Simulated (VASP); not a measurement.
# W4S9 in VASP: single point with PBEsol

Aim: the single point of W4S9 with PBEsol.

Program: VASP 6.6.1. These are calculated values, not measurements. Logs are shortened: lines on timing, memory, paths and dates and some standing lists are left out, and cuts for length are marked.

## 1. The cell of the first run

The cell holds a slab with vacuum, 13 atoms: a = 6.360 Å, b = 6.360 Å, c = 16.150 Å, α = 90.00°, β = 90.00°, γ = 120.00°.

## 2. Single point, PBEsol, collinear spin, zero start

INCAR

```
SYSTEM = W4S9
PREC = Accurate
ENCUT = 400
EDIFF = 1E-6
ISMEAR = 0
SIGMA = 0.02
LREAL = .False.
LASPH = .True.
NELM = 200
ALGO = Normal
ISIF = 2
LWAVE = .False.
LCHARG = .True.
ISPIN = 2
MAGMOM = 0 0 0 0 0 0 0 0 0 0 0 0 0
LORBIT = 11
LMAXMIX = 4
GGA = PS
LELF = .True.
LVHAR = .True.
NBANDS = 71
GGA_COMPAT = .False.
NELMDL = -8
```

KPOINTS

```
Automatic mesh
0
Gamma
  3 3 1
  0 0 0
```

POSCAR

```
W4S9
1.0
    6.3600000000      0.0000000000      0.0000000000
   -3.1800000000      5.5079220000      0.0000000000
    0.0000000000      0.0000000000     16.1500000000
W S
4 9
Direct
   -0.0058423431     -0.0033161327      0.1605722601
   -0.0007430454      0.4992318337      0.1613224768
    0.5018132687     -0.0033168589      0.1605667492
    0.5018154981      0.5043448328      0.1605569040
    0.3326167930      0.1659291835      0.2543997523
    0.3325795309      0.1658857914      0.0664075542
    0.3333102285      0.6662478154      0.2577975851
    0.3306889549      0.6649596708      0.0640060062
    0.8322448199      0.1652185706      0.2578076161
    0.8335496881      0.1678015774      0.0640088545
    0.8322228018      0.6662336540      0.2578019814
    0.8335615204      0.6649667515      0.0640069350
    0.3326311207      1.1659329961      0.3741506502
```

Potentials or basis: VASP PAW PBE potentials, release 64 (W_sv, S).

On the command line:

```sh
> cat potpaw_PBE.64/W_sv/POTCAR potpaw_PBE.64/S/POTCAR > POTCAR
> mpirun -np 1 vasp_std > vasp.out
```

OUTCAR:

```text
SYSTEM = W4S9
   PREC = Accurate
   ENCUT = 400
   EDIFF = 1E-6
   ISMEAR = 0
   LREAL = .False.
   LASPH = .True.
   NELM = 200
   ISIF = 2
   ISPIN = 2
   LORBIT = 11
   GGA = PS
   NELMDL = -8

 ion  position               nearest neighbor table
   1  0.994  0.997  0.161-   5 2.40  12 2.40  10 2.40  11 2.40   9 2.40   6 2.41   4 3.13   3 3.13
                             2 3.18   2 3.18   3 3.23   4 3.23
   2  0.999  0.499  0.161-  10 2.41  12 2.41   8 2.41   9 2.41  11 2.41   7 2.41   3 3.18   4 3.18
                             1 3.18   1 3.18   4 3.18   3 3.18
   3  0.502  0.997  0.161-   8 2.40   5 2.40  10 2.40   7 2.40   9 2.40   6 2.41   4 3.13   1 3.13
                             2 3.18   2 3.18   1 3.23   4 3.23
   4  0.502  0.504  0.161-   8 2.40  12 2.40   5 2.40   7 2.40  11 2.40   6 2.41   3 3.13   1 3.13
                             2 3.18   2 3.18   1 3.23   3 3.23
   5  0.333  0.166  0.254-  13 1.93   4 2.40   3 2.40   1 2.40
   6  0.333  0.166  0.066-   1 2.41   4 2.41   3 2.41
   7  0.333  0.666  0.258-   4 2.40   3 2.40   2 2.41
   8  0.331  0.665  0.064-   4 2.40   3 2.40   2 2.41
   9  0.832  0.165  0.258-   3 2.40   1 2.40   2 2.41
  10  0.834  0.168  0.064-   3 2.40   1 2.40   2 2.41
  11  0.832  0.666  0.258-   4 2.40   1 2.40   2 2.41
  12  0.834  0.665  0.064-   4 2.40   1 2.40   2 2.41
  13  0.333  0.166  0.374-   5 1.93

  LATTYP: Found a hexagonal cell.
 ALAT       =     6.3600000000
 C/A-ratio  =     2.5393081761

  Lattice vectors:

 A1 = (   6.3600000000,   0.0000000000,   0.0000000000)
 A2 = (  -3.1800000000,   5.5079220000,   0.0000000000)
 A3 = (   0.0000000000,   0.0000000000,  16.1500000000)

Analysis of symmetry for initial positions (statically):
=====================================================================
 Subroutine PRICEL returns:
 Original cell was already a primitive cell.

 Routine SETGRP: Setting up the symmetry group for a
 hexagonal supercell.

 Subroutine GETGRP returns: Found  1 space group operations
 (whereof  1 operations were pure point group operations)
 out of a pool of 24 trial point group operations.

The static configuration has the point symmetry C_1 .

Analysis of symmetry for dynamics (positions and initial velocities):
=====================================================================
 Subroutine PRICEL returns:
 Original cell was already a primitive cell.

 Routine SETGRP: Setting up the symmetry group for a
 hexagonal supercell.

 Subroutine GETGRP returns: Found  1 space group operations
 (whereof  1 operations were pure point group operations)
 out of a pool of 24 trial point group operations.

The dynamic configuration has the point symmetry C_1 .

Analysis of structural, dynamic, and magnetic symmetry:
=====================================================================
 Subroutine PRICEL returns:
 Original cell was already a primitive cell.

 Routine SETGRP: Setting up the symmetry group for a
 hexagonal supercell.

 Subroutine GETGRP returns: Found  1 space group operations
 (whereof  1 operations were pure point group operations)
 out of a pool of 24 trial point group operations.

The overall configuration has the point symmetry C_1 .

 Subroutine INISYM returns: Found  1 space group operations
 (whereof  1 operations are pure point group operations),
 and found     1 'primitive' translations

----------------------------------------------------------------------------------------

                                     Primitive cell

  volume of cell :     565.7407

  direct lattice vectors                    reciprocal lattice vectors
     6.360000000  0.000000000  0.000000000     0.157232704  0.090778337  0.000000000
    -3.180000000  5.507922000  0.000000000     0.000000000  0.181556674  0.000000000
     0.000000000  0.000000000 16.150000000     0.000000000  0.000000000  0.061919505

  length of vectors
     6.360000000  6.360000374 16.150000000     0.181556685  0.181556674  0.061919505

  position of ions in fractional coordinates (direct lattice)
     0.994157657  0.996683867  0.160572260
     0.999256955  0.499231834  0.161322477
     0.501813269  0.996683141  0.160566749
     0.501815498  0.504344833  0.160556904
     0.332616793  0.165929183  0.254399752
     0.332579531  0.165885791  0.066407554
     0.333310228  0.666247815  0.257797585
     0.330688955  0.664959671  0.064006006
     0.832244820  0.165218571  0.257807616
     0.833549688  0.167801577  0.064008855
     0.832222802  0.666233654  0.257801981
     0.833561520  0.664966752  0.064006935
     0.332631121  0.165932996  0.374150650

  ion indices of the primitive-cell ions
[... 40 lines left out ...]

 Following reciprocal coordinates:
            Coordinates               Weight
  0.000000  0.000000  0.000000      1.000000
  0.333333  0.000000  0.000000      2.000000
  0.000000  0.333333  0.000000      2.000000
 -0.333333  0.333333  0.000000      2.000000
  0.333333  0.333333  0.000000      2.000000
   k-points           NKPTS =      5   k-points in BZ     NKDIM =      5   number of bands    NBANDS=     71
   number of dos      NEDOS =    301   number of ions     NIONS =     13
   total plane-waves  NPLWV = 190512
   dimension x,y,z NGX =    42 NGY =   42 NGZ =  108
   dimension x,y,z NGXF=    84 NGYF=   84 NGZF=  216
   ions per type =               4   9
   NGX,Y,Z   is equivalent  to a cutoff of  10.98, 10.98, 11.12 a.u.
   NGXF,Y,Z  is equivalent  to a cutoff of  21.96, 21.96, 22.23 a.u.
 SYSTEM =  W4S9
   PREC   = accura    normal or accurate (medium, high low for compatibility)
   ISTART =      0    job   : 0-new  1-cont  2-samecut
   ICHARG =      2    charge: 1-file 2-atom 10-const
   ISPIN  =      2    spin polarized calculation?
   LNONCOLLINEAR =      F non collinear calculations
   LSORBIT =      F    spin-orbit coupling
   LASPH  =      T    aspherical Exc in radial PAW
   ENCUT  =  400.0 eV  29.40 Ry    5.42 a.u.  10.37 10.37 26.34*2*pi/ulx,y,z
   NELM   =    200;   NELMIN=  2; NELMDL= -8     # of ELM steps
   EDIFF  = 0.1E-05   stopping-criterion for ELM
   LREAL  =      F    real-space projection
   EDIFFG = 0.1E-04   stopping-criterion for IOM
   NSW    =      0    number of steps for IOM
   IBRION =     -1    ionic relax: 0-MD 1-quasi-New 2-CG
   NFREE  =      0    steps in history (QN), initial steepest desc. (CG)
   ISIF   =      2    stress and relaxation
   ISYM   =      2    0-nonsym 1-usesym 2-fastsym
   POTIM  = 0.5000    time-step for ionic-motion
   TEBEG  =    0.0;   TEEND  =   0.0 temperature during run
   PSTRESS=    0.0 pullay stress
   NELECT =     110.0000    total number of electrons
   NUPDOWN=      -1.0000    fix difference up-down
   EMIN   =  10.00;   EMAX   =-10.00  energy-range for DOS
   EFERMI =   0.00;   METHOD = LEGACY
   ISMEAR =     0;   SIGMA  =   0.02  broadening in eV -4-tet -1-fermi 0-gaus
   EFERMI_NEDOS =   21; number of points for ismear=-14 and -15
   IALGO  =     38    algorithm
   IMIX   =      4    mixing-type and parameters
     AMIX     =   0.40;   BMIX     =  1.00
     AMIX_MAG =   1.60;   BMIX_MAG =  1.00
  volume/ion in A,a.u.               =      43.52       293.68
  Fermi-wavevector in a.u.,A,eV,Ry     =   0.948418  1.792251 12.238403  0.899497
  Thomas-Fermi vector in A             =   2.076605
   LORBIT       =     11    0 simple, 1 ext, 2 COOP (PROOUT), +10 PAW based schemes
   GGA     = PS    functional components
   LHFCALC =     F    Hartree Fock is set to
   AEXX    =    0.0000 exact exchange contribution
   IVDW    =     0    specifies the selected vdW correction
   LEPSILON=     F    determine dielectric tensor
   LRPA    =     F    only Hartree local field effects (RPA)
 spin polarized calculation
 Gauss-broadening in eV      SIGMA  =   0.02
  energy-cutoff  :      400.00
  volume of cell :      565.74
 maximum number of plane-waves:     10295
 NGX is ok and might be reduce to    42
   NGX = 21   NGY = 21   NGZ = 53

 number of electron     110.0000026 magnetization       0.0000000

 number of electron     110.0000026 magnetization      -0.0000000

 Free energy of the ion-electron system (eV)
  ---------------------------------------------------
  ext. energy  EPLUGINS =         0.00000000
  ---------------------------------------------------
  free energy    TOTEN  =      -104.11295484 eV

  energy without entropy =     -104.11295484  energy(sigma->0) =     -104.11295484

 E-fermi :  -0.6514     XC(G=0):  -5.1665

 val. band max:       -0.7443787528   @ k =   0.3333   0.3333   0.0000
 cond. band min:       0.7811894119   @ k =   0.3333   0.3333   0.0000
 fundamental gap:      1.5255681647
 Fermi energy:        -0.6514176236

 spin component 1

 k-point     1 :       0.0000    0.0000    0.0000
  band No.  band energies     occupation
      1     -74.8927      1.00000
      2     -74.8608      1.00000
      3     -74.8494      1.00000
      4     -74.8494      1.00000
      5     -39.3410      1.00000
      6     -39.3185      1.00000
[... 339 lines left out ...]
     66       2.5829      0.00000
     67       2.6868      0.00000
 Fermi energy:        -0.6514176236

 spin component 2

 k-point     1 :       0.0000    0.0000    0.0000
  band No.  band energies     occupation
      1     -74.8927      1.00000
      2     -74.8608      1.00000
      3     -74.8494      1.00000
      4     -74.8494      1.00000
      5     -39.3410      1.00000
      6     -39.3185      1.00000
[... 339 lines left out ...]
     66       2.5829      0.00000
     67       2.6868      0.00000
 [bands above 67 left out]

------------------------ aborting loop because EDIFF is reached ----------------------------------------

  FORCE on cell =-STRESS in cart. coord.  units (eV):
  Direction    XX          YY          ZZ          XY          YZ          ZX
  --------------------------------------------------------------------------------------
  -------------------------------------------------------------------------------------
  Total       -3.5804773     -3.5792224     -0.0529885     -0.0002932     -0.0009520     -0.0007375
  in kB      -10.1399095    -10.1363557     -0.1500633     -0.0008304     -0.0026962     -0.0020885
  external PRESSURE =      -6.8087762 kB  Pullay stress =       0.0000000 kB

 VOLUME and BASIS-vectors are now :
 -----------------------------------------------------------------------------
  energy-cutoff  :      400.00
  volume of cell :      565.74
      direct lattice vectors                 reciprocal lattice vectors
     6.360000000  0.000000000  0.000000000     0.157232704  0.090778337  0.000000000
    -3.180000000  5.507922000  0.000000000     0.000000000  0.181556674  0.000000000
     0.000000000  0.000000000 16.150000000     0.000000000  0.000000000  0.061919505

 POSITION                                       TOTAL-FORCE (eV/Angst)
 -----------------------------------------------------------------------------------
      3.15339      5.48966      2.59324        -0.012137     -0.006378     -0.009134
      4.76772      2.74973      2.60536         0.000401      0.000751      0.001925
      0.02208      5.48965      2.59315         0.011945     -0.005889     -0.008723
      1.58773      2.77789      2.59299         0.000349      0.012692     -0.007408
      1.58779      0.91393      4.10856        -0.000424     -0.001359      0.170003
      1.58769      0.91369      1.07248         0.000266      0.000539     -0.027085
      0.00119      3.66964      4.16343        -0.000613      0.000442      0.022713
     -0.01139      3.66255      1.03370         0.001700      0.000764     -0.021534
      4.76768      0.91001      4.16359         0.000394     -0.001629      0.021628
      4.76777      0.92424      1.03374        -0.000126     -0.002122     -0.020653
      3.17431      3.66956      4.16350         0.000092      0.001196      0.022156
      3.18686      3.66258      1.03371        -0.001872      0.000708     -0.021196
      1.58787      0.91395      6.04253         0.000025      0.000283     -0.122692
 -----------------------------------------------------------------------------------
    total drift:                                0.000409      0.000790     -0.000069

  FREE ENERGIE OF THE ION-ELECTRON SYSTEM (eV)
  ---------------------------------------------------
  free  energy   TOTEN  =      -104.1129548435 eV

  energy  without entropy=     -104.1129548435  energy(sigma->0) =     -104.11295484

 total charge

# of ion       s       p       d       tot
------------------------------------------
    1        2.323   6.330   3.421  12.074
    2        2.322   6.328   3.393  12.042
    3        2.323   6.330   3.421  12.074
    4        2.323   6.330   3.421  12.075
    5        1.300   2.358   0.000   3.657
    6        1.352   2.345   0.000   3.697
    7        1.357   2.332   0.000   3.689
    8        1.352   2.347   0.000   3.699
    9        1.357   2.332   0.000   3.689
   10        1.352   2.347   0.000   3.699
   11        1.357   2.332   0.000   3.689
   12        1.352   2.347   0.000   3.699
   13        1.365   2.298   0.000   3.663
--------------------------------------------------
tot         21.432  46.358  13.656  81.446

 magnetization (x)

# of ion       s       p       d       tot
------------------------------------------
    1        0.000   0.000   0.000   0.000
    2       -0.000   0.000   0.000   0.000
    3       -0.000  -0.000  -0.000  -0.000
    4       -0.000   0.000  -0.000  -0.000
    5        0.000  -0.000   0.000  -0.000
    6        0.000   0.000   0.000   0.000
    7        0.000  -0.000   0.000   0.000
    8        0.000  -0.000   0.000  -0.000
    9       -0.000   0.000   0.000   0.000
   10       -0.000   0.000   0.000   0.000
   11        0.000   0.000   0.000   0.000
   12       -0.000   0.000   0.000   0.000
   13        0.000  -0.000   0.000  -0.000
--------------------------------------------------
tot          0.000   0.000   0.000   0.000
```

Wall time 15 min (1 thread of Oxide Virtual Turin-like, shared host); peak memory 0.63 GiB.

What came out:

```
Free energy                                           : -104.1130 eV
Largest force                                         : 0.170 eV/Å
Band gap on the k mesh                                : 1.53 eV
Net moment                                            : 0.00 μB per cell
Valence electrons inside the program's atomic spheres : W 12.07, 12.04 (each value once); S 3.66, 3.70, 3.69 (each value once)
```

Forces in eV/Å, atoms in the order of the input:
```
W   -0.012 -0.006 -0.009
W    0.000  0.001  0.002
W    0.012 -0.006 -0.009
W    0.000  0.013 -0.007
S    0.000 -0.001  0.170
S    0.000  0.001 -0.027
S   -0.001  0.000  0.023
S    0.002  0.001 -0.022
S    0.000 -0.002  0.022
S    0.000 -0.002 -0.021
S    0.000  0.001  0.022
S   -0.002  0.001 -0.021
S    0.000  0.000 -0.123
```

Caveat: there is no dipole correction, which matters where the two faces differ; the PAW data sets were made with another functional, which shifts forces and pressure a little; spin-orbit coupling is left out, which moves the levels of the heavy elements.
